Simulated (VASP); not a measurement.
**Zn36H2O37: single point with PBE+D3(BJ)**

Zn36H2O37, a slab with vacuum:

```
Zn O H
1.0
     9.75000    0.00000    0.00000
     0.00000   10.41400    0.00000
     0.00000    0.00000   22.06736
Zn O H
36 37 2
Direct
  0.16667 0.00000 0.11329
  0.00000 0.25000 0.15580
  0.99975 0.00191 0.24289
  0.16672 0.25194 0.28246
  0.16939 0.00038 0.37474
  0.00068 0.27108 0.39847
  0.16667 0.50000 0.11329
  0.00000 0.75000 0.15580
  0.99995 0.50357 0.24262
  0.16920 0.75511 0.28385
  0.16410 0.50607 0.37129
  0.00063 0.77239 0.39692
  0.50000 0.00000 0.11329
  0.33333 0.25000 0.15580
  0.33343 0.00221 0.24267
  0.50011 0.25199 0.28249
  0.49712 0.99992 0.37485
  0.33361 0.27178 0.39946
  0.50000 0.50000 0.11329
  0.33333 0.75000 0.15580
  0.33353 0.50329 0.24221
  0.49744 0.75478 0.28407
  0.50369 0.50559 0.37166
  0.33353 0.76277 0.41459
  0.83333 0.00000 0.11329
  0.66667 0.25000 0.15580
  0.66681 0.00187 0.24295
  0.83348 0.25452 0.28226
  0.83334 0.00260 0.37437
  0.66645 0.26992 0.39835
  0.83333 0.50000 0.11329
  0.66667 0.75000 0.15580
  0.66695 0.50332 0.24273
  0.83297 0.75279 0.28209
  0.83393 0.50307 0.37535
  0.66486 0.77171 0.39810
  0.16667 0.18850 0.11329
  0.00000 0.43850 0.15580
  0.99985 0.19190 0.24291
  0.16725 0.44240 0.28444
  0.16832 0.19292 0.37083
  0.00228 0.44705 0.41382
  0.16667 0.68850 0.11329
  0.00000 0.93850 0.15580
  0.00144 0.69280 0.24319
  0.16678 0.94511 0.28481
  0.16837 0.69487 0.37029
  0.00034 0.94792 0.41328
  0.50000 0.18850 0.11329
  0.33333 0.43850 0.15580
  0.33344 0.19206 0.24277
  0.49958 0.44238 0.28452
  0.49850 0.19244 0.37079
  0.33345 0.44963 0.41385
  0.50000 0.68850 0.11329
  0.33333 0.93850 0.15580
  0.33331 0.69203 0.24255
  0.49987 0.94482 0.28486
  0.49766 0.69439 0.37047
  0.33307 0.94383 0.41440
  0.83333 0.18850 0.11329
  0.66667 0.43850 0.15580
  0.66702 0.19189 0.24295
  0.83363 0.44440 0.28520
  0.83396 0.19317 0.37017
  0.66586 0.44587 0.41319
  0.83333 0.68850 0.11329
  0.66667 0.93850 0.15580
  0.66488 0.69256 0.24314
  0.83336 0.94300 0.28484
  0.83270 0.69293 0.37037
  0.66645 0.94788 0.41314
  0.33893 0.63616 0.48647
  0.33495 0.54836 0.46310
  0.26020 0.63848 0.51332
```

| Property | Result |
| --- | --- |
| Program | VASP 6.6.1 |
| Task | single point |
| Functional | PBE |
| Dispersion | D3(BJ) |
| Potentials or basis | VASP PAW PBE potentials, release 64 (Zn, O, H) |
| Cutoff | 520 eV |
| k mesh | 1 × 1 × 1 |
| Occupations | gaussian, width 0.03 eV |
| Spin | no spin polarisation |

```yaml
Largest_force: 1.573 eV/Å
Band_gap_on_the_k_mesh: 0.69 eV
Dispersion_energy_per_atom: -0.166 eV
```

Forces in eV/Å, atoms in the order of the input:
```
Zn  -0.002  1.119  1.086
Zn   0.001 -0.816 -0.653
Zn  -0.002 -0.003 -0.025
Zn  -0.002  0.004  0.020
Zn  -0.005  0.009 -0.029
Zn   0.000 -0.045  0.032
Zn  -0.003  1.153  1.067
Zn   0.026 -0.803 -0.602
Zn   0.002 -0.009 -0.021
Zn  -0.004 -0.005  0.011
Zn   0.008  0.000 -0.017
Zn  -0.002 -0.044  0.029
Zn   0.002  1.118  1.086
Zn   0.000 -0.811 -0.669
Zn   0.001 -0.002 -0.026
Zn   0.002  0.002  0.021
Zn   0.004  0.009 -0.029
Zn   0.002 -0.037  0.037
Zn   0.004  1.155  1.068
Zn   0.003 -0.795 -0.647
Zn   0.002 -0.007 -0.020
Zn   0.002 -0.005  0.014
Zn  -0.012  0.001 -0.015
Zn   0.006 -0.047  0.039
Zn  -0.001  1.121  1.087
Zn  -0.001 -0.816 -0.649
Zn   0.000 -0.002 -0.026
Zn   0.000  0.000  0.020
Zn   0.001  0.008 -0.029
Zn  -0.002 -0.047  0.033
Zn  -0.002  1.139  1.076
Zn  -0.030 -0.805 -0.600
Zn  -0.003 -0.009 -0.022
Zn   0.001  0.000  0.020
Zn   0.001  0.001 -0.024
Zn   0.001 -0.044  0.032
O    0.000 -0.505  0.088
O    0.000  0.194 -0.582
O   -0.001  0.000 -0.013
O    0.004  0.001  0.016
O   -0.002 -0.036 -0.011
O    0.010  0.069  0.089
O   -0.009 -0.540  0.064
O   -0.005  0.198 -0.619
O    0.008  0.007 -0.009
O   -0.001  0.014  0.032
O    0.031 -0.010 -0.004
O    0.001  0.075  0.083
O    0.003 -0.506  0.088
O    0.001  0.174 -0.637
O   -0.003 -0.001 -0.017
O   -0.002  0.002  0.025
O    0.000 -0.040 -0.017
O    0.005  0.078  0.081
O    0.006 -0.541  0.061
O    0.000  0.200 -0.639
O   -0.004  0.005 -0.018
O    0.002  0.011  0.033
O   -0.033 -0.012 -0.009
O   -0.004  0.055  0.070
O    0.000 -0.505  0.088
O    0.003  0.193 -0.579
O    0.003 -0.003 -0.019
O   -0.001  0.012  0.034
O   -0.004 -0.034 -0.019
O    0.002  0.064  0.086
O    0.000 -0.532  0.092
O    0.004  0.201 -0.617
O   -0.007  0.007 -0.009
O    0.000  0.008  0.033
O   -0.003 -0.028 -0.012
O    0.002  0.070  0.085
O    0.042  0.017 -0.032
H    0.016 -0.069 -0.037
H   -0.066  0.021  0.077
```

Levels at points of the mesh, in eV from the valence-band top:
```tsv
k point	band 325	band 326	band 327	band 328	band 329	band 330	band 331	band 332
(0.00, 0.00, 0.00)	-0.37	-0.23	-0.17	0.00	0.69	1.79	2.26	2.70
```

Run time: 90 min on 1 thread of Intel Xeon 8259CL, with other jobs on the host, peak memory 1.8 GiB.

Caveat: the k points lie up to 0.64 Å⁻¹ apart; there is no dipole correction, which matters where the two faces differ; semilocal functionals underestimate gaps, and a narrow one can read as zero.
